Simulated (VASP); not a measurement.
Ta:

```xyz
1
Lattice="0.0000 2.0924 2.0924 2.0924 0.0000 2.0924 2.0924 2.0924 0.0000" Properties=species:S:1:pos:R:3 pbc="T T T"
Ta    0.0000    0.0000    0.0000
```

This isn't the form of Ta at room conditions, which is bcc.

- Program: VASP 6.6.1
- Task: relaxation of cell and atoms
- Functional: PBE
- Potentials or basis: VASP PAW PBE potentials, release 64 (Ta_pv)
- Cutoff: 500 eV
- k mesh: 18 × 18 × 18
- Occupations: fermi-dirac, width 0.1 eV
- Spin: no spin polarisation

At the start: pressure 5.6 GPa; volume 18.32 Å³/atom.

**Question.** How do energy, volume and symmetry change on relaxing?

**Answer.** Over 4 steps the energy falls by 8.9 meV/atom and the volume is 18.84 Å³/atom (+2.8 %); space group Fm-3m (No. 225, to 0.1 Å) before and after.

The path:
```tsv
step	energy change (eV)	largest force (eV/Å)	pressure (GPa)	volume (Å³)
1	0.0000	0.0000	5.63	18.32
2	0.0352	0.0000	-10.80	20.08
3	-0.0089	0.0000	-0.11	18.85
4	-0.0089	0.0000	0.00	18.84
```

Final structure:
```xyz
1
Lattice="0.0000 2.1120 2.1120 2.1120 0.0000 2.1120 2.1120 2.1120 0.0000" Properties=species:S:1:pos:R:3 pbc="T T T"
Ta    0.0000    0.0000    0.0000
```

Time and hardware: the PBE cell relaxation behind this took 52 s of wall time on one MPI rank of Intel Xeon 8481C. The command was `mpirun -np 1 vasp_std > vasp.out`. The host was shared with other jobs.
